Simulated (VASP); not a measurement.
Runs of VASP 6.6.1 on TiSi2. The structure is that of space group Cmcm (No. 63), or close to it. The cells are those of the table. 

```csv
cell,k mesh,gap on the mesh (eV),pressure (GPa),largest force (eV/Å)
"a = 7.009, b = 7.009, c = 3.579 Å, angles 90.0, 90.0, 150.7°, 6 atoms",10 × 10 × 10,none,0.0,0.01
"a = 6.018, b = 6.018, c = 3.256 Å, angles 90.0, 90.0, 148.9°, 6 atoms",12 × 12 × 12,none,(b),0.01
"a = 6.982, b = 6.982, c = 3.573 Å, angles 90.0, 90.0, 150.6°, 6 atoms",10 × 10 × 10,none,1.0,0.01
"a = 7.036, b = 7.036, c = 3.586 Å, angles 90.0, 90.0, 150.7°, 6 atoms",10 × 10 × 10,none,-1.0,(c)
"a = 6.744, b = 6.744, c = 3.510 Å, angles 90.0, 90.0, 150.2°, 6 atoms",10 × 10 × 10,none,11.9,0.01
"a = 6.289, b = 6.289, c = 3.360 Å, angles 90.0, 90.0, 149.3°, 6 atoms",12 × 12 × 10,none,49.8,0.01
"a = 6.908, b = 6.908, c = 3.554 Å, angles 90.0, 90.0, 150.5°, 6 atoms",10 × 10 × 10,none,(a),0.01
"a = 6.549, b = 6.549, c = 3.450 Å, angles 90.0, 90.0, 149.8°, 6 atoms",12 × 12 × 10,none,24.9,0.01
```

Alike in all rows: task single point; level PBE; potentials or basis VASP PAW PBE potentials, release 64 (Ti_sv, Si); no spin polarisation; cutoff (eV) 520; smearing gaussian 0.1 eV.

Fill in the values left out.

(a) 4.0; (b) 89.7; (c) 0.02.

A gap of «none» marks levels without a gap at the run's occupations.

Timing: 8 timed runs behind this (PBE single point; inputs of 6 atoms) needed 4.4 to 15 min of wall time each (median 7.5 min), on one MPI rank of various AMD EPYC and Intel Xeon processors. Launch command: `mpirun -np 1 vasp_std > vasp.out`. The hosts were shared with other jobs, which can slow a run.
